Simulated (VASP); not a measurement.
# Ca (I4/mmm) in VASP: single point with LDA

Aim: the single point of Ca with LDA.

Everything below comes from runs of VASP 6.6.1. Logs are shortened: lines on timing, memory, paths and dates and some standing lists are left out, and cuts for length are marked.

### Step 1. The cell of the first run

It takes space group I4/mmm (No. 139, tetragonal). The conventional cell has a = 3.888 Å, b = 3.888 Å, c = 5.773 Å, α = 90.00°, β = 90.00°, γ = 90.00°. Within 5.1 Å of Ca (site symmetry 4/mmm) lie 12 Ca at 3.89 to 3.99 Å.

### Step 2. Single point, LDA

INCAR

```
SYSTEM = Ca
  PREC = Accurate
  ENCUT = 520
  EDIFF = 1E-6
  ISMEAR = 0
  SIGMA = 0.15
  LREAL = .False.
  LASPH = .True.
  NELM = 80
  ALGO = Fast
  ISIF = 2
  LWAVE = .False.
  LCHARG = .False.
  NBANDS = 11
```

KPOINTS

```
regular mesh
0
Gamma
  16 16 16
  0 0 0
```

POSCAR

```
Ca
1.0
    0.0000000000      2.7491243758      2.8865805946
    2.7491243758      0.0000000000      2.8865805946
    2.7491243758      2.7491243758      0.0000000000
Ca
1
Direct
    0.0000000000      0.0000000000      0.0000000000
```

Potentials or basis: VASP PAW LDA potentials, release 64 (Ca_sv).

Command:

```bash
cat potpaw_LDA.64/Ca_sv/POTCAR > POTCAR
mpirun -np 1 vasp_std > vasp.out
```

OUTCAR:

```text
SYSTEM = Ca
   PREC = Accurate
   ENCUT = 520
   EDIFF = 1E-6
   ISMEAR = 0
   LREAL = .False.
   LASPH = .True.
   NELM = 80
   ISIF = 2

 ion  position               nearest neighbor table
   1  0.000  0.000  0.000-

  LATTYP: Found a body centered tetragonal cell.
 ALAT       =     3.8878489769
 C/A-ratio  =     1.4849242405

  Lattice vectors:

 A1 = (  -2.7491243758,   0.0000000000,   2.8865805946)
 A2 = (   2.7491243758,   0.0000000000,   2.8865805946)
 A3 = (   0.0000000000,   2.7491243758,  -2.8865805946)

Analysis of symmetry for initial positions (statically):
=====================================================================
 Subroutine PRICEL returns:
 Original cell was already a primitive cell.

 Routine SETGRP: Setting up the symmetry group for a
 body centered tetragonal supercell.

 Subroutine GETGRP returns: Found 16 space group operations
 (whereof 16 operations were pure point group operations)
 out of a pool of 16 trial point group operations.

The static configuration has the point symmetry D_4h.

Analysis of symmetry for dynamics (positions and initial velocities):
=====================================================================
 Subroutine PRICEL returns:
 Original cell was already a primitive cell.

 Routine SETGRP: Setting up the symmetry group for a
 body centered tetragonal supercell.

 Subroutine GETGRP returns: Found 16 space group operations
 (whereof 16 operations were pure point group operations)
 out of a pool of 16 trial point group operations.

The dynamic configuration has the point symmetry D_4h.

 Subroutine INISYM returns: Found 16 space group operations
 (whereof 16 operations are pure point group operations),
 and found     1 'primitive' translations

----------------------------------------------------------------------------------------

                                     Primitive cell

  volume of cell :      43.6317

  direct lattice vectors                    reciprocal lattice vectors
     0.000000000  2.749124376  2.886580595    -0.181876093  0.181876093  0.173215326
     2.749124376  0.000000000  2.886580595     0.181876093 -0.181876093  0.173215326
     2.749124376  2.749124376  0.000000000     0.181876093  0.181876093 -0.173215326

  length of vectors
     3.986230345  3.986230345  3.887848977     0.310098977  0.310098977  0.310098977

  position of ions in fractional coordinates (direct lattice)
     0.000000000  0.000000000  0.000000000

  ion indices of the primitive-cell ions
   primitive index   ion index
                 1           1

[... 83 lines left out ...]
   NUPDOWN=      -1.0000    fix difference up-down
   EMIN   =  10.00;   EMAX   =-10.00  energy-range for DOS
   EFERMI =   0.00;   METHOD = LEGACY
   ISMEAR =     0;   SIGMA  =   0.15  broadening in eV -4-tet -1-fermi 0-gaus
   EFERMI_NEDOS =   21; number of points for ismear=-14 and -15
   IALGO  =     68    algorithm
   IMIX   =      4    mixing-type and parameters
     AMIX     =   0.40;   BMIX     =  1.00
     AMIX_MAG =   1.60;   BMIX_MAG =  1.00
  volume/ion in A,a.u.               =      43.63       294.44
  Fermi-wavevector in a.u.,A,eV,Ry     =   1.001861  1.893242 13.656506  1.003725
  Thomas-Fermi vector in A             =   2.134310
   LORBIT       =      0    0 simple, 1 ext, 2 COOP (PROOUT), +10 PAW based schemes
   GGA     = CA    functional components
   LHFCALC =     F    Hartree Fock is set to
   AEXX    =    0.0000 exact exchange contribution
   IVDW    =     0    specifies the selected vdW correction
   LEPSILON=     F    determine dielectric tensor
   LRPA    =     F    only Hartree local field effects (RPA)
 non-spin polarized calculation
 RMM-DIIS sequential band-by-band and
 Gauss-broadening in eV      SIGMA  =   0.15
  energy-cutoff  :      520.00
  volume of cell :       43.63
 maximum number of plane-waves:      1195
 NGX is ok and might be reduce to    30

 number of electron      10.0000000 magnetization

 number of electron       9.9999999 magnetization

 Free energy of the ion-electron system (eV)
  ---------------------------------------------------
  ext. energy  EPLUGINS =         0.00000000
  ---------------------------------------------------
  free energy    TOTEN  =        -2.17129222 eV

  energy without entropy =       -2.15507697  energy(sigma->0) =       -2.16318460

 E-fermi :   1.6588     XC(G=0):  -7.8569

 val. band max:        1.6553566295   @ k =  -0.4375   0.0000   0.2500
 cond. band min:       1.6615970672   @ k =  -0.4375   0.0625   0.0000
 fundamental gap:      0.0062404377
 Fermi energy:         1.6588082069

 k-point     1 :       0.0000    0.0000    0.0000
  band No.  band energies     occupation
      1     -39.9897      2.00000
      2     -21.2053      2.00000
      3     -21.2012      2.00000
      4     -21.2012      2.00000
      5      -2.3054      2.00000
      6       3.6777      0.00000
      7       3.8997      0.00000
      8       3.8997      0.00000
      9       4.6882      0.00000
     10       4.9745      0.00000
     11      10.7421      0.00000
[... 309 lines left out ...]
 k-point    24 :      -0.0625    0.0625    0.0000
  band No.  band energies     occupation
      1     -39.9884      2.00000
      2     -21.2146      2.00000
      3     -21.2086      2.00000
      4     -21.2017      2.00000
      5      -2.1260      2.00000
      6       3.7064      0.00000
      7       3.7405      0.00000
      8       3.9693      0.00000
      9       4.7116      0.00000
     10       4.8577      0.00000
     11      10.8982      0.00000

 [... further k-points ...]

------------------------ aborting loop because EDIFF is reached ----------------------------------------

  FORCE on cell =-STRESS in cart. coord.  units (eV):
  Direction    XX          YY          ZZ          XY          YZ          ZX
  --------------------------------------------------------------------------------------
  -------------------------------------------------------------------------------------
  Total       -0.5375196     -0.5375196     -0.6549130      0.0000000      0.0000000      0.0000000
  in kB      -19.7379661    -19.7379661    -24.0487081      0.0000000      0.0000000      0.0000000
  external PRESSURE =     -21.1748801 kB  Pullay stress =       0.0000000 kB

 VOLUME and BASIS-vectors are now :
 -----------------------------------------------------------------------------
  energy-cutoff  :      520.00
  volume of cell :       43.63
      direct lattice vectors                 reciprocal lattice vectors
     0.000000000  2.749124376  2.886580595    -0.181876093  0.181876093  0.173215326
     2.749124376  0.000000000  2.886580595     0.181876093 -0.181876093  0.173215326
     2.749124376  2.749124376  0.000000000     0.181876093  0.181876093 -0.173215326

 POSITION                                       TOTAL-FORCE (eV/Angst)
 -----------------------------------------------------------------------------------
      0.00000      0.00000      0.00000        -0.000000      0.000000      0.000000
 -----------------------------------------------------------------------------------
    total drift:                               -0.000000     -0.000000     -0.000000

  FREE ENERGIE OF THE ION-ELECTRON SYSTEM (eV)
  ---------------------------------------------------
  free  energy   TOTEN  =        -2.1712922209 eV

  energy  without entropy=       -2.1550769720  energy(sigma->0) =       -2.16318460
```

OSZICAR:

```text
N       E                     dE             d eps       ncg     rms          rms(c)
DAV:   1     0.657940504692E+02    0.65794E+02   -0.49709E+03  7678   0.821E+02
DAV:   2    -0.576076102631E+00   -0.66370E+02   -0.65729E+02  8437   0.206E+02
DAV:   3    -0.209687941288E+01   -0.15208E+01   -0.15033E+01 11063   0.306E+01
DAV:   4    -0.218215239068E+01   -0.85273E-01   -0.84951E-01 10274   0.570E+00
DAV:   5    -0.218396808978E+01   -0.18157E-02   -0.18152E-02 10618   0.696E-01    0.231E+00
RMM:   6    -0.217421145747E+01    0.97566E-02   -0.10414E-02  8102   0.113E+00    0.143E+00
RMM:   7    -0.217149932829E+01    0.27121E-02   -0.23337E-02  9057   0.194E+00    0.116E-01
RMM:   8    -0.217114838685E+01    0.35094E-03   -0.57950E-03  9032   0.901E-01    0.290E-02
RMM:   9    -0.217125841693E+01   -0.11003E-03   -0.15248E-03 11167   0.424E-01    0.263E-02
RMM:  10    -0.217128410388E+01   -0.25687E-04   -0.27234E-04 11913   0.160E-01    0.757E-03
RMM:  11    -0.217129205792E+01   -0.79540E-05   -0.55840E-05 12179   0.637E-02    0.131E-02
RMM:  12    -0.217129222091E+01   -0.16300E-06   -0.58408E-06 10258   0.240E-02
   1 F= -.21712922E+01 E0= -.21631846E+01  d E =-.162152E-01
```

Run time: 3.1 min. Hardware: 1 thread of AMD EPYC 7R43 (Zen 3), shared host; peak memory 0.24 GiB.

Results:

- Free energy: -2.1713 eV
- Pressure: -2.1 GPa
- Band gap on the k mesh: zero (bands 5 and 6 overlap by 0.33 eV)

Levels at points of the mesh, in eV from the Fermi level:
```
           k point  band 1  band 2  band 3  band 4  band 5  band 6  band 7  band 8  band 9  band 10
(0.00, 0.00, 0.00)  -41.65  -22.86  -22.86  -22.86   -3.96    2.02    2.24    2.24    3.03     3.32
(0.50, 0.00, 0.00)  -41.64  -22.99  -22.89  -22.87   -1.02   -0.12    1.93    2.19    3.79     3.88
(0.50, 0.50, 0.00)  -41.63  -22.98  -22.90  -22.90   -0.57    0.57    0.65    3.85    4.00     4.00
(0.50, 0.00, 0.50)  -41.63  -22.98  -22.92  -22.91   -0.41    0.49    1.10    3.81    3.92     4.11
```
